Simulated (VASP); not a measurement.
**NaAl2O3: single point with PBE**

The system is NaAl2O3.

```
Na Al O
1.0
     4.23728    0.00000    0.00000
    -2.11864    3.66959    0.00000
     0.00000    0.00000    8.13813
Na Al O
1 2 3
Direct
  0.00000 0.00000 0.50000
  0.00000 0.00000 0.82905
  0.00000 0.00000 0.17095
  0.50000 0.00000 0.50000
  0.00000 0.50000 0.50000
  0.50000 0.50000 0.50000
```

The cell was generated, and may not be a known phase.

```yaml
Program: VASP 6.6.1
Task: single point
Functional: PBE
Potentials_or_basis: VASP PAW PBE potentials, release 64 (Na_pv, Al, O)
Cutoff: 600 eV
k_mesh: 5 × 5 × 2
Occupations: gaussian, width 0.2 eV
Spin: no spin polarisation
Dipole_correction: no
Further_INCAR_settings: ALGO = Normal; EDIFF = 1e-06; NBANDS = 24
```

```
Pressure               : 0.1 GPa
Largest force          : 0.014 eV/Å
Band gap on the k mesh : zero (an odd number of electrons rules out a gap without spin polarisation)
```

Forces in eV/Å, atoms in the order of the input:
```
Na   0.000  0.000  0.000
Al   0.000  0.000  0.014
Al   0.000  0.000 -0.014
O    0.000  0.000  0.000
O    0.000  0.000  0.000
O    0.000  0.000  0.000
```

Stress tensor (GPa, compression positive):
```
0.07 0.00 0.00
0.00 0.07 0.00
0.00 0.00 0.24
```

Levels at points of the mesh, in eV from the Fermi level:
| k point | band 12 | band 13 | band 14 | band 15 | band 16 | band 17 | band 18 | band 19 |
| --- | --- | --- | --- | --- | --- | --- | --- | --- |
| (0.00, 0.00, 0.00) | -1.71 | -0.23 | -0.23 | 0.18 | 1.41 | 2.54 | 2.54 | 3.28 |
| (0.00, 0.00, 0.50) | -3.19 | -0.23 | -0.23 | 1.37 | 1.41 | 2.54 | 2.54 | 3.21 |

Wall time 75 s on 1 thread of Intel Xeon 8481C, with other jobs on the host, peak memory 0.29 GiB.

Caveat: the k points lie up to 0.39 Å⁻¹ apart, too coarse for converged energies and pressures of a metal; an odd number of electrons without spin polarisation forces a metal; a magnetic or distorted state may lie lower.
